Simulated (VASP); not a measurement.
ScSb3S: single point with PBE

Crystal: ScSb3S.

```
Sc Sb S
1.0
     3.70297    2.13791    3.19693
    -3.70297    2.13791    3.19693
     0.00000   -4.27582    3.19693
Sc Sb S
1 3 1
Direct
  0.96779 0.96779 0.96779
  0.46246 0.84540 0.16363
  0.16363 0.46246 0.84540
  0.84540 0.16363 0.46246
  0.52961 0.52961 0.52961
```

The cell was generated, and may not be a known phase.

- Program: VASP 6.6.1
- Task: single point
- Functional: PBE
- Potentials or basis: VASP PAW PBE potentials, release 64 (Sc_sv, Sb, S)
- Cutoff: 520 eV
- k mesh: 4 × 4 × 4
- Occupations: gaussian, width 0.1 eV
- Spin: no spin polarisation
- Dipole correction: no
- Further INCAR settings: ALGO = Normal; EDIFF = 1e-06; NBANDS = 24

```
Pressure               : 0.0 GPa
Largest force          : 0.012 eV/Å
Band gap on the k mesh : zero (bands 16 and 17 overlap by 0.68 eV)
```

Forces on the atoms (eV/Å):
```
Sc   0.000  0.000  0.012
Sb  -0.001 -0.002 -0.005
Sb   0.002  0.000 -0.005
Sb  -0.002  0.002 -0.005
S    0.000  0.000  0.004
```

Stress tensor (GPa, compression positive):
```
-0.08  0.00  0.00
 0.00 -0.08  0.00
 0.00  0.00  0.05
```

Levels at points of the mesh, in eV from the Fermi level:
| k point | band 14 | band 15 | band 16 | band 17 | band 18 | band 19 |
| --- | --- | --- | --- | --- | --- | --- |
| (0.00, 0.00, 0.00) | -1.22 | -0.51 | -0.51 | 0.64 | 0.86 | 0.86 |
| (0.50, 0.00, 0.00) | -1.29 | -0.96 | -0.04 | 0.52 | 0.85 | 1.24 |
| (0.50, 0.50, 0.00) | -1.98 | -1.09 | -0.30 | 0.46 | 1.29 | 1.69 |
| (0.50, 0.50, 0.50) | -0.63 | -0.58 | 0.54 | 0.54 | 0.77 | 2.16 |

Run time: 60 s on 1 thread of Intel(R) Xeon(R) Platinum 8259CL CPU @ 2.50GHz (Skylake/Cascade Lake) (shared host), peak memory 0.27 GiB.

Caveat: spin-orbit coupling is left out, which moves the levels of the heavy elements.
